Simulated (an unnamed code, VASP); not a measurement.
# Two plane-wave programs on Si5P13

```
CELL_PARAMETERS angstrom
7.04792 0.04465 0.17339
0.04465 7.05114 -0.03128
0.17339 -0.03128 7.03759
ATOMIC_POSITIONS crystal
Si 0.75905 0.41013 0.52473
Si 0.41870 0.66932 0.76167
Si 0.17264 0.50757 0.23501
Si 0.45081 0.37358 0.89789
Si 0.79500 0.76949 0.40723
P 0.76183 0.90123 0.74771
P 0.52710 0.02645 0.57265
P 0.39981 0.24825 0.27078
P 0.64011 0.99842 0.01673
P 0.09727 0.26990 0.49030
P 0.12129 0.77602 0.44409
P 0.13237 0.83942 0.79773
P 0.90237 0.50347 0.03806
P 0.98447 0.94941 0.24119
P 0.97822 0.52938 0.73758
P 0.67340 0.33776 0.12785
P 0.47171 0.59401 0.46463
P 0.27946 0.03444 0.97784
```

Alike in both runs: task single point; functional PBE; k mesh 3 × 3 × 3; occupations fermi-dirac, width 0.2585 eV; no spin polarisation.

```csv
,VASP,unnamed code
version,VASP 6.6.1,unnamed code
potentials or method,"VASP PAW PBE potentials, release 64 (Si, P)","scalar-relativistic, plane waves, PAW"
plane-wave cutoff (eV),520,420
valence electrons in the cell,85,85
```

The unnamed code gave:

```
gap on the k mesh at the Fermi level (eV) : none
rms of the force components (eV/Å)        : 0.773
```

Problem. What did VASP give for the same quantities?

Solution. gap on the k mesh at the Fermi level (eV): none; rms of the force components (eV/Å): 0.764.

Atom by atom the forces differ by 0.020 eV/Å (rms over components). A gap of «none» marks a metal or a gap that the smearing closes. With one functional, cell and mesh, what is left measures potentials, basis and numerics.

How long it took:

- unnamed code: 31 s of wall time on 2 threads of an Arm Neoverse V1, started by `dft run input.yaml --threads 2 --pin off --max-ram 5120MiB --backend cpu --events-out ev --progress --plain --runs-dir out`.

Each time is that of a single run on a shared host, so it is rough. A time includes anything else that the run computed. The unnamed code was a development build.
